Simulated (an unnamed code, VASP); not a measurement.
**Au in VASP and in the unnamed code**

```xyz
2
Lattice="2.9817 0.0000 0.0000 -1.4909 2.5823 0.0000 0.0000 0.0000 4.6161" Properties=species:S:1:pos:R:3 pbc="T T T"
Au    0.0000    1.7215    3.4621
Au    1.4909    0.8608    1.1540
```

Alike in both runs: task single point; functional LDA; k mesh 21 × 21 × 12; occupations gaussian, width 0.15 eV; no spin polarisation.

|  | VASP | unnamed code |
| --- | --- | --- |
| version | VASP 6.6.1 | unnamed code |
| potentials or method | VASP PAW LDA potentials, release 64 (Au) | scalar-relativistic, plane waves, PAW |
| plane-wave cutoff (eV) | 520 | 420 |
| valence electrons in the cell | 22 | 38 |

|  | VASP | unnamed code | unnamed code less VASP |
| --- | --- | --- | --- |
| gap on the k mesh at the Fermi level (eV) | none | none | - |
| pressure (GPa) | -9.7 | -10.1 | -0.43 |
| traceless stress, the component that is largest in VASP (GPa) | 3.35 | 3.28 | -0.070 |

LDA's correlation is that of Perdew and Zunger in VASP and of Perdew and Wang (1992) in the unnamed code. A gap of «none» marks a metal or a gap that the smearing closes. VASP's potentials hold 22 valence electrons a cell and the unnamed code's 38, so a difference there can come from the potentials and not from the codes.

Spin-orbit coupling is off throughout.
